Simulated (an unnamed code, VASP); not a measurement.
## Be: VASP beside the unnamed code

```
Be
1.0
     0.00000    1.58005    1.58005
     1.58005    0.00000    1.58005
     1.58005    1.58005    0.00000
Be
1
Direct
  0.00000 0.00000 0.00000
```

Alike in both runs: functional PBE; k mesh 32 × 32 × 32; occupations fermi-dirac, width 0.15 eV; no spin polarisation.

The unnamed code relaxed the structure, and its values are those at the end. VASP's run is a single point on that final structure, the one shown.

|  | VASP | unnamed code |
| --- | --- | --- |
| version | VASP 6.6.1 | unnamed code |
| potentials or method | VASP PAW PBE potentials, release 64 (Be) | scalar-relativistic, plane waves, PAW |
| plane-wave cutoff (eV) | 520 | 420 |
| valence electrons in the cell | 2 | 2 |

|  | VASP | unnamed code | unnamed code less VASP |
| --- | --- | --- | --- |
| gap on the k mesh at the Fermi level (eV) | none | none | - |
| pressure (GPa) | 0.1 | 0.0 | -0.14 |

A gap of «none» marks a metal or a gap that the smearing closes.

Cost of the runs:

- unnamed code: 13 s of wall time on 1 thread of an Arm Neoverse V2, started by `dft run input.yaml --threads 1 --pin off --max-ram 2048MiB --backend cpu --events-out ev --progress --plain --runs-dir out`.

Each run was timed once on a host shared with other jobs, which can slow it. The unnamed code's time covers its whole relaxation, of 4 steps. The unnamed code was a development build.
